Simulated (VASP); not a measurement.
## Ti14PN16 (a cell with a defect): relaxation of the atoms with PBE

The system is Ti14PN16 (a cell with a defect).

```
P Ti N
1.0
    -4.24659    4.24659    4.24659
     4.24659   -4.24659    4.24659
     4.24659    4.24659   -4.24659
P Ti N
1 14 16
Direct
  0.25000 0.50000 0.25000
  0.00000 0.25000 0.75000
  0.00993 0.49706 0.48722
  0.00349 0.74757 0.24917
  0.24111 0.98989 0.74887
  0.25000 0.25000 0.50000
  0.24938 0.74742 0.00375
  0.49459 0.98973 0.49476
  0.50000 0.25000 0.25000
  0.48708 0.49670 0.00970
  0.49866 0.74781 0.74411
  0.74907 0.99020 0.24122
  0.75000 0.25000 0.00000
  0.76258 0.52504 0.76244
  0.74370 0.74765 0.49829
  0.00016 0.00028 0.50013
  0.00000 0.25000 0.25000
  0.00000 0.50000 0.00000
  0.99957 0.74023 0.74060
  0.25000 0.00000 0.25000
  0.25000 0.25000 0.00000
  0.24926 0.49844 0.74925
  0.25208 0.75681 0.50466
  0.50014 0.00027 0.00014
  0.49810 0.24868 0.75064
  0.50000 0.50000 0.50000
  0.50474 0.75685 0.25206
  0.75000 0.00000 0.75000
  0.75066 0.24867 0.49808
  0.74928 0.49844 0.24925
  0.74061 0.74021 0.99955
```

* Program: VASP 6.6.1
* Task: relaxation of the atoms
* Functional: PBE
* Potentials or basis: VASP PAW PBE potentials, release 64 (P, Ti_sv, N)
* Cutoff: 520 eV
* k mesh: 1 × 1 × 1
* Occupations: methfessel-paxton, width 0.1 eV
* Spin: no spin polarisation
* Dipole correction: no
* Further INCAR settings: LREAL = Auto; ALGO = Normal; EDIFF = 1e-07; IBRION = 2; EDIFFG = -0.02; NSW = 90

The energy gained by relaxing is 56.5 meV/atom and the ionic steps are 20. The pressure after relaxing is -1.0 GPa. The largest force after relaxing is 0.013 eV/Å and the band gap on the k mesh is zero (an odd number of electrons rules out a gap without spin polarisation).

Forces on the atoms (eV/Å):
```
P   -0.003  0.000 -0.003
Ti   0.004 -0.002 -0.002
Ti   0.003  0.001 -0.004
Ti   0.003 -0.002 -0.007
Ti   0.002  0.000 -0.003
Ti  -0.001  0.003  0.005
Ti  -0.006  0.001  0.004
Ti   0.009  0.001  0.009
Ti   0.004  0.002 -0.001
Ti  -0.002  0.000  0.002
Ti   0.003  0.000 -0.009
Ti  -0.003 -0.001  0.000
Ti  -0.002 -0.001  0.005
Ti  -0.003  0.000 -0.001
Ti  -0.006  0.000  0.003
N   -0.003  0.000 -0.003
N   -0.003  0.000  0.001
N    0.000 -0.001  0.000
N   -0.005  0.000 -0.005
N    0.004 -0.004  0.004
N    0.000  0.000 -0.002
N   -0.002  0.000 -0.001
N    0.006  0.000  0.004
N   -0.003  0.000 -0.003
N    0.001  0.000  0.003
N    0.000  0.001  0.000
N    0.003  0.000  0.006
N    0.004  0.004  0.004
N    0.003  0.000  0.002
N   -0.002  0.000 -0.002
N   -0.005  0.000 -0.004
```

Stress tensor (GPa, compression positive):
```
-1.54  0.00  1.30
 0.00  0.01  0.00
 1.30  0.00 -1.54
```

The path:
| step | energy change (eV) | largest force (eV/Å) | pressure (GPa) |
| --- | --- | --- | --- |
| 1 | 0.0000 | 2.4787 | -1.42 |
| 2 | -1.0715 | 1.0960 | -2.17 |
| 3 | -1.0856 | 1.2610 | -2.21 |
| 4 | -1.2756 | 1.2342 | -2.54 |
| 5 | -1.4063 | 1.0379 | -2.72 |
| 6 | -1.5061 | 0.7598 | -2.54 |
| 7 | -1.5307 | 0.7881 | -2.30 |
| 8 | -1.6239 | 0.5405 | -2.17 |
| 9 | -1.6662 | 0.4551 | -1.93 |
| 10 | -1.7037 | 0.2884 | -1.77 |
| 11 | -1.7304 | 0.2074 | -1.45 |
| 12 | -1.7444 | 0.1366 | -1.24 |
| 13 | -1.7465 | 0.1308 | -1.13 |
| 14 | -1.7507 | 0.0753 | -1.10 |
| 15 | -1.7515 | 0.0531 | -1.07 |
| 16 | -1.7525 | 0.0308 | -1.05 |
| 17 | -1.7526 | 0.0315 | -1.05 |
| 18 | -1.7528 | 0.0277 | -1.04 |
| 19 | -1.7528 | 0.0230 | -1.03 |
| 20 | -1.7529 | 0.0126 | -1.02 |

Final structure:
```xyz
31
Lattice="-4.2466 4.2466 4.2466 4.2466 -4.2466 4.2466 4.2466 4.2466 -4.2466" Properties=species:S:1:pos:R:3 pbc="T T T"
P     1.7888    0.0001    1.7890
Ti   -0.0153    6.2670    2.0966
Ti    4.2599    0.0000    0.0778
Ti    4.2409   -2.1442    2.1553
Ti    2.2371    4.2466   -2.2032
Ti    2.0963    2.2260   -0.0154
Ti    2.1553   -2.1441    4.2411
Ti    4.1442    0.0000    4.1440
Ti   -0.0154    2.2262    2.0966
Ti    0.0776    0.0000    4.2599
Ti    4.2409    2.1443    2.1554
Ti   -2.2032    4.2466    2.2373
Ti    2.0964    6.2671   -0.0153
Ti    2.1705    4.2466    2.1705
Ti    2.1553    2.1441    4.2411
N     2.1335    2.1233   -2.1130
N     2.1131    0.0000    0.0742
N     2.1271   -2.1177    2.1272
N     2.0880    4.2466    4.2324
N     0.0028    2.1768    0.0028
N     0.0742    0.0000    2.1131
N     4.2490    2.1233    0.0025
N     4.3287    0.0001    2.1302
N    -2.1131    2.1233    2.1336
N     2.1428    4.2466   -0.0019
N     2.1271    2.1176    2.1272
N     2.1302    0.0000    4.3288
N     0.0028    6.3165    0.0029
N    -0.0020    4.2466    2.1429
N     0.0024    2.1233    4.2491
N     4.2323    4.2466    2.0880
```

Levels at points of the mesh, in eV from the Fermi level:
```
           k point  band 122  band 123  band 124  band 125  band 126  band 127  band 128  band 129  band 130  band 131
(0.00, 0.00, 0.00)     -1.71     -1.58     -1.12     -0.32     -0.28      0.00      0.80      0.85      0.86      0.89
```

Run time: 49 min on 1 thread of Oxide Virtual Turin-like Processor, on a shared host, peak memory 0.43 GiB.

Caveat: the k points lie up to 1.05 Å⁻¹ apart, too coarse for converged energies and pressures of a metal; an odd number of electrons without spin polarisation forces a metal; a magnetic or distorted state may lie lower.
